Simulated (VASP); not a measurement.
Te2Mo: single point with PBE

Te2Mo, a slab with vacuum:

```xyz
3
Lattice="3.5614 0.0000 0.0000 -1.7807 3.0842 0.0000 0.0000 0.0000 31.5342" Properties=species:S:1:pos:R:3 pbc="T T T"
Mo    0.0000    2.0562    9.0000
Te    1.7807    1.0281   10.7890
Te    1.7807    1.0281    7.2110
```

```
Program             : VASP 6.6.1
Task                : single point
Functional          : PBE
Potentials or basis : VASP PAW PBE potentials, release 64 (Mo_sv, Te)
Cutoff              : 520 eV
k mesh              : 12 × 12 × 1
Occupations         : fermi-dirac, width 0.02 eV
Spin                : no spin polarisation
```

- Largest force: 0.239 eV/Å
- Band gap on the k mesh: 1.05 eV, direct

Forces in eV/Å, atoms in the order of the input:
```
Mo   0.000  0.000  0.000
Te   0.000  0.000  0.239
Te   0.000  0.000 -0.239
```

Levels at points of the mesh, in eV from the valence-band top:
```csv
k point,band 10,band 11,band 12,band 13,band 14,band 15,band 16,band 17
"(0.00, 0.00, 0.00)",-1.61,-0.91,-0.91,-0.38,3.06,3.06,3.36,3.36
"(0.50, 0.00, 0.00)",-2.30,-1.54,-0.71,-0.35,1.38,1.73,3.32,3.71
```

It took 2.6 min on 1 thread of Intel(R) Xeon(R) 6975P-C (Granite Rapids), on a shared host, peak memory 0.53 GiB.

Caveat: spin-orbit coupling is left out, which moves the levels of the heavy elements.
